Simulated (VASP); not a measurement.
# W2C3 in VASP: single point with PBE

Aim: the single point of W2C3 with PBE.

Program: VASP 6.6.1. These are calculated values, not measurements. Logs are shortened: lines on timing, memory, paths and dates and some standing lists are left out, and cuts for length are marked.

## 1. The cell of the first run

The cell holds a slab with vacuum, 5 atoms: a = 2.920 Å, b = 2.920 Å, c = 24.582 Å, α = 90.00°, β = 90.00°, γ = 120.00°.

## 2. Single point, PBE

INCAR reads:

```
PREC     = Accurate       # precision mode
ENCUT    = 520            # plane-wave cutoff, eV
EDIFF    = 1E-6           # SCF threshold, eV
ISMEAR   = 1              # smearing method
SIGMA    = 0.1            # smearing width, eV
LREAL    = F              # projectors in reciprocal space
LASPH    = T              # aspherical terms in the spheres
NELM     = 120            # most SCF steps
ALGO     = Normal         # electronic algorithm
ISIF     = 2              # what is computed and relaxed
LWAVE    = F              # write WAVECAR
LCHARG   = F              # write CHGCAR
LDIPOL   = T            
IDIPOL   = 3            
DIPOL    = 0.5 0.5 0.349
GGA      = PE             # functional
NBANDS   = 28             # bands
GGA_COMPAT= F            
NELMDL   = -8
```

KPOINTS reads:

```
Automatic mesh
0
Gamma
  15 15 1
```

POSCAR reads:

```
W2C3
1.0
    1.4602435473      2.5292160153      0.0000000000
   -2.9204870946      0.0000000000      0.0000000000
    0.0000000000      0.0000000000     24.5818679490
C W
3 2
Direct
    0.6666666667      0.3333333333      0.2440823461
    0.6666666667      0.3333333333      0.3493690667
    0.6666666667      0.3333333333      0.4554620043
    0.0000000000      0.0000000000      0.2888061007
    0.0000000000      0.0000000000      0.4091772537
```

Potentials or basis: VASP PAW PBE potentials, release 64 (C, W_sv).

Launch:

```console
$ cat potpaw_PBE.64/C/POTCAR potpaw_PBE.64/W_sv/POTCAR > POTCAR
$ mpirun -np 1 vasp_std > vasp.out
```

OUTCAR:

```text
PREC = Accurate
   ENCUT = 520
   EDIFF = 1E-6
   ISMEAR = 1
   LREAL = F
   LASPH = T
   NELM = 120
   ISIF = 2
   GGA = PE
   NELMDL = -8

 ion  position               nearest neighbor table
   1  0.667  0.333  0.244-   4 2.01   4 2.01   4 2.01
   2  0.667  0.333  0.349-   5 2.24   5 2.24   5 2.24   4 2.25   4 2.25   4 2.25
   3  0.667  0.333  0.455-   5 2.03   5 2.03   5 2.03
   4  0.000  0.000  0.289-   1 2.01   1 2.01   1 2.01   2 2.25   2 2.25   2 2.25   5 2.96
   5  0.000  0.000  0.409-   3 2.03   3 2.03   3 2.03   2 2.24   2 2.24   2 2.24   4 2.96

  LATTYP: Found a hexagonal cell.
 ALAT       =     2.9204870946
 C/A-ratio  =     8.4170438537

  Lattice vectors:

 A1 = (   1.4602435473,   2.5292160153,   0.0000000000)
 A2 = (  -2.9204870946,   0.0000000000,   0.0000000000)
 A3 = (   0.0000000000,   0.0000000000,  24.5818679490)

Analysis of symmetry for initial positions (statically):
=====================================================================
 Subroutine PRICEL returns:
 Original cell was already a primitive cell.

 Routine SETGRP: Setting up the symmetry group for a
 hexagonal supercell.

 Subroutine GETGRP returns: Found  6 space group operations
 (whereof  6 operations were pure point group operations)
 out of a pool of 24 trial point group operations.

The static configuration has the point symmetry C_3v.

Analysis of symmetry for dynamics (positions and initial velocities):
=====================================================================
 Subroutine PRICEL returns:
 Original cell was already a primitive cell.

 Routine SETGRP: Setting up the symmetry group for a
 hexagonal supercell.

 Subroutine GETGRP returns: Found  6 space group operations
 (whereof  6 operations were pure point group operations)
 out of a pool of 24 trial point group operations.

The dynamic configuration has the point symmetry C_3v.

 Subroutine INISYM returns: Found  6 space group operations
 (whereof  6 operations are pure point group operations),
 and found     1 'primitive' translations

----------------------------------------------------------------------------------------

                                     Primitive cell

  volume of cell :     181.5750

  direct lattice vectors                    reciprocal lattice vectors
     1.460243547  2.529216015  0.000000000     0.000000000  0.395379435  0.000000000
    -2.920487095  0.000000000  0.000000000    -0.342408635  0.197689718  0.000000000
     0.000000000  0.000000000 24.581867949     0.000000000  0.000000000  0.040680391

  length of vectors
     2.920487095  2.920487095 24.581867949     0.395379435  0.395379435  0.040680391

  position of ions in fractional coordinates (direct lattice)
     0.666666667  0.333333333  0.244082346
     0.666666667  0.333333333  0.349369067
     0.666666667  0.333333333  0.455462004
     0.000000000  0.000000000  0.288806101
     0.000000000  0.000000000  0.409177254

  ion indices of the primitive-cell ions
   primitive index   ion index
                 1           1
                 2           2
                 3           3
                 4           4
                 5           5

----------------------------------------------------------------------------------------

 KPOINTS: Automatic mesh

Automatic generation of k-mesh.
 Grid dimensions read from file:
 generate k-points for:   15   15    1

 Generating k-lattice:

  Cartesian coordinates                     Fractional coordinates (reciprocal lattice)
     0.000000000  0.026358629  0.000000000     0.066666667  0.000000000  0.000000000
    -0.022827242  0.013179315  0.000000000    -0.000000000  0.066666667  0.000000000
     0.000000000  0.000000000  0.040680391     0.000000000  0.000000000  1.000000000

  Length of vectors
     0.026358629  0.026358629  0.040680391

  Shift w.r.t. Gamma in fractional coordinates (k-lattice)
     0.000000000  0.000000000  0.000000000

 Subroutine IBZKPT returns following result:
 ===========================================

 Found     27 irreducible k-points:

 Following reciprocal coordinates:
            Coordinates               Weight
  0.000000  0.000000  0.000000      1.000000
  0.066667  0.000000  0.000000      6.000000
  0.133333  0.000000  0.000000      6.000000
  0.200000  0.000000  0.000000      6.000000
  0.266667  0.000000  0.000000      6.000000
  0.333333  0.000000  0.000000      6.000000
[... 16 lines left out ...]
  0.333333  0.200000  0.000000     12.000000
  0.400000  0.200000  0.000000      6.000000
 [... further k-points ...]
   k-points           NKPTS =     27   k-points in BZ     NKDIM =     27   number of bands    NBANDS=     28
   number of dos      NEDOS =    301   number of ions     NIONS =      5
   total plane-waves  NPLWV = 110592
   dimension x,y,z NGX =    24 NGY =   24 NGZ =  192
   dimension x,y,z NGXF=    48 NGYF=   48 NGZF=  384
   ions per type =               3   2
   NGX,Y,Z   is equivalent  to a cutoff of  13.66, 13.66, 12.98 a.u.
   NGXF,Y,Z  is equivalent  to a cutoff of  27.32, 27.32, 25.97 a.u.
 SYSTEM =  unknown system
   PREC   = accura    normal or accurate (medium, high low for compatibility)
   ISTART =      0    job   : 0-new  1-cont  2-samecut
   ICHARG =      2    charge: 1-file 2-atom 10-const
   ISPIN  =      1    spin polarized calculation?
   LNONCOLLINEAR =      F non collinear calculations
   LSORBIT =      F    spin-orbit coupling
   LASPH  =      T    aspherical Exc in radial PAW
   ENCUT  =  520.0 eV  38.22 Ry    6.18 a.u.   5.43  5.43 45.71*2*pi/ulx,y,z
   NELM   =    120;   NELMIN=  2; NELMDL= -8     # of ELM steps
   EDIFF  = 0.1E-05   stopping-criterion for ELM
   LREAL  =      F    real-space projection
   EDIFFG = 0.1E-04   stopping-criterion for IOM
   NSW    =      0    number of steps for IOM
   IBRION =     -1    ionic relax: 0-MD 1-quasi-New 2-CG
   NFREE  =      0    steps in history (QN), initial steepest desc. (CG)
   ISIF   =      2    stress and relaxation
   ISYM   =      2    0-nonsym 1-usesym 2-fastsym
   POTIM  = 0.5000    time-step for ionic-motion
   TEBEG  =    0.0;   TEEND  =   0.0 temperature during run
   PSTRESS=    0.0 pullay stress
   NELECT =      40.0000    total number of electrons
   NUPDOWN=      -1.0000    fix difference up-down
   EMIN   =  10.00;   EMAX   =-10.00  energy-range for DOS
   EFERMI =   0.00;   METHOD = LEGACY
   ISMEAR =     1;   SIGMA  =   0.10  broadening in eV -4-tet -1-fermi 0-gaus
   EFERMI_NEDOS =   21; number of points for ismear=-14 and -15
   IALGO  =     38    algorithm
   IMIX   =      4    mixing-type and parameters
     AMIX     =   0.40;   BMIX     =  1.00
     AMIX_MAG =   1.60;   BMIX_MAG =  1.00
  volume/ion in A,a.u.               =      36.32       245.07
  Fermi-wavevector in a.u.,A,eV,Ry     =   0.988726  1.868422 13.300782  0.977580
  Thomas-Fermi vector in A             =   2.120274
   LORBIT       =      0    0 simple, 1 ext, 2 COOP (PROOUT), +10 PAW based schemes
   GGA     = PE    functional components
   LHFCALC =     F    Hartree Fock is set to
   AEXX    =    0.0000 exact exchange contribution
   IVDW    =     0    specifies the selected vdW correction
   LEPSILON=     F    determine dielectric tensor
   LRPA    =     F    only Hartree local field effects (RPA)
 non-spin polarized calculation
 Methfessel and Paxton  Order N= 1 SIGMA  =   0.10
  energy-cutoff  :      520.00
  volume of cell :      181.58
 maximum number of plane-waves:      4999
 NGX is ok and might be reduce to    24
   NGX = 11   NGY = 11   NGZ = 91

 dipolmoment           0.000000      0.000000      0.005715 electrons x Angstroem

 number of electron      40.0000004 magnetization

 dipolmoment           0.000000      0.000000     -0.000474 electrons x Angstroem

 Free energy of the ion-electron system (eV)
  ---------------------------------------------------
  ext. energy  EPLUGINS =         0.00000000
  ---------------------------------------------------
  free energy    TOTEN  =       -48.77146774 eV

  energy without entropy =      -48.77248489  energy(sigma->0) =      -48.77180679

 E-fermi :  -1.7084     XC(G=0):  -4.3292

 val. band max:       -1.7269058107   @ k =   0.0000   0.0000   0.0000
 cond. band min:      -1.6797282191   @ k =   0.3333   0.3333   0.0000
 fundamental gap:      0.0471775916
 Fermi energy:        -1.7084102252

 k-point     1 :       0.0000    0.0000    0.0000
  band No.  band energies     occupation
      1     -75.6017      2.00000
      2     -75.5888      2.00000
      3     -40.0254      2.00000
      4     -39.7709      2.00000
      5     -39.5875      2.00000
      6     -39.5875      2.00000
[... 20 lines left out ...]
     27       4.2368      0.00000
     28       4.4095      0.00000

 k-point     2 :       0.0667    0.0000    0.0000
  band No.  band energies     occupation
      1     -75.5992      2.00000
      2     -75.5864      2.00000
      3     -40.0189      2.00000
      4     -39.7658      2.00000
      5     -39.6248      2.00000
      6     -39.5959      2.00000
[... 20 lines left out ...]
     27       4.2239      0.00000
     28       4.4601      0.00000

 k-point     3 :       0.1333    0.0000    0.0000
  band No.  band energies     occupation
      1     -75.5922      2.00000
      2     -75.5795      2.00000
      3     -40.0005      2.00000
      4     -39.7544      2.00000
      5     -39.7284      2.00000
      6     -39.6942      2.00000
[... 20 lines left out ...]
     27       4.0863      0.00000
     28       4.6303      0.00000

 k-point     4 :       0.2000    0.0000    0.0000
  band No.  band energies     occupation
      1     -75.5819      2.00000
      2     -75.5693      2.00000
      3     -39.9735      2.00000
      4     -39.8811      2.00000
      5     -39.8482      2.00000
      6     -39.7236      2.00000
[... 20 lines left out ...]
     27       4.2366      0.00000
     28       4.8467      0.00000

 k-point     5 :       0.2667    0.0000    0.0000
  band No.  band energies     occupation
      1     -75.5701      2.00000
      2     -75.5576      2.00000
      3     -40.0518      2.00000
      4     -40.0131      2.00000
      5     -39.9409      2.00000
      6     -39.6984      2.00000
[... 20 lines left out ...]
     27       4.6515      0.00000
     28       5.3070      0.00000

 k-point     6 :       0.3333    0.0000    0.0000
  band No.  band energies     occupation
      1     -75.5587      2.00000
      2     -75.5464      2.00000
      3     -40.2101      2.00000
      4     -40.1679      2.00000
      5     -39.9108      2.00000
      6     -39.7309      2.00000
[... 463 lines left out ...]
      5     -39.9035      2.00000
      6     -39.8176      2.00000
[... 20 lines left out ...]
     27       4.5259      0.00000
     28       5.4102      0.00000

 k-point    22 :       0.2667    0.2000    0.0000
  band No.  band energies     occupation
      1     -75.5476      2.00000
      2     -75.5354      2.00000
      3     -40.2502      2.00000
      4     -40.2069      2.00000
      5     -39.8882      2.00000
      6     -39.8807      2.00000
[... 20 lines left out ...]
     27       4.9384      0.00000
     28       5.4345      0.00000

 k-point    23 :       0.3333    0.2000    0.0000
  band No.  band energies     occupation
      1     -75.5420      2.00000
      2     -75.5297      2.00000
      3     -40.2970      2.00000
      4     -40.2527      2.00000
      5     -39.9389      2.00000
      6     -39.9024      2.00000
[... 20 lines left out ...]
     27       5.3333      0.00000
     28       5.5270      0.00000

 k-point    24 :       0.4000    0.2000    0.0000
  band No.  band energies     occupation
      1     -75.5399      2.00000
      2     -75.5277      2.00000
      3     -40.3129      2.00000
      4     -40.2681      2.00000
      5     -39.9576      2.00000
      6     -39.9207      2.00000
[... 20 lines left out ...]
     27       5.3398      0.00000
     28       5.8010      0.00000

 [... further k-points ...]

------------------------ aborting loop because EDIFF is reached ----------------------------------------

 vacuum level on the upper side and lower side of the slab       (xc-potential included)        -0.225        -0.213

  FORCE on cell =-STRESS in cart. coord.  units (eV):
  Direction    XX          YY          ZZ          XY          YZ          ZX
  --------------------------------------------------------------------------------------
  -------------------------------------------------------------------------------------
  Total        7.1681523      7.1681523     -1.1968351      0.0000000     -0.0000000      0.0000000
  in kB       63.2501722     63.2501722    -10.5606048      0.0000000     -0.0000000      0.0000000
  external PRESSURE =      38.6465799 kB  Pullay stress =       0.0000000 kB

 VOLUME and BASIS-vectors are now :
 -----------------------------------------------------------------------------
  energy-cutoff  :      520.00
  volume of cell :      181.58
      direct lattice vectors                 reciprocal lattice vectors
     1.460243547  2.529216015  0.000000000     0.000000000  0.395379435  0.000000000
    -2.920487095  0.000000000  0.000000000    -0.342408635  0.197689718  0.000000000
     0.000000000  0.000000000 24.581867949     0.000000000  0.000000000  0.040680391

 POSITION                                       TOTAL-FORCE (eV/Angst)
 -----------------------------------------------------------------------------------
      0.00000      1.68614      6.00000         0.000000     -0.000000      0.188646
      0.00000      1.68614      8.58814         0.000000      0.000000     -0.120885
      0.00000      1.68614     11.19611         0.000000     -0.000000     -0.970666
      0.00000      0.00000      7.09939        -0.000000     -0.000000     -0.178635
      0.00000      0.00000     10.05834         0.000000     -0.000000      1.081540
 -----------------------------------------------------------------------------------
    total drift:                               -0.000000     -0.000000      0.000075

  FREE ENERGIE OF THE ION-ELECTRON SYSTEM (eV)
  ---------------------------------------------------
  free  energy   TOTEN  =       -48.7714677413 eV

  energy  without entropy=      -48.7724848949  energy(sigma->0) =      -48.77180679

 vacuum level on the upper side and lower side of the slab         4.211         4.222
```

It took 4.4 min on 1 thread of Intel Xeon 8481C, shared host; peak memory 0.38 GiB.

Results:

| Item | Value |
| --- | --- |
| Free energy | -48.7715 eV |
| Largest force | 1.082 eV/Å |
| Band gap on the k mesh | 0.05 eV (least direct gap 0.78 eV) |

Forces on the atoms (eV/Å):
```
C    0.000  0.000  0.189
C    0.000  0.000 -0.121
C    0.000  0.000 -0.971
W    0.000  0.000 -0.179
W    0.000  0.000  1.082
```

Caveat: spin-orbit coupling is left out, which moves the levels of the heavy elements.
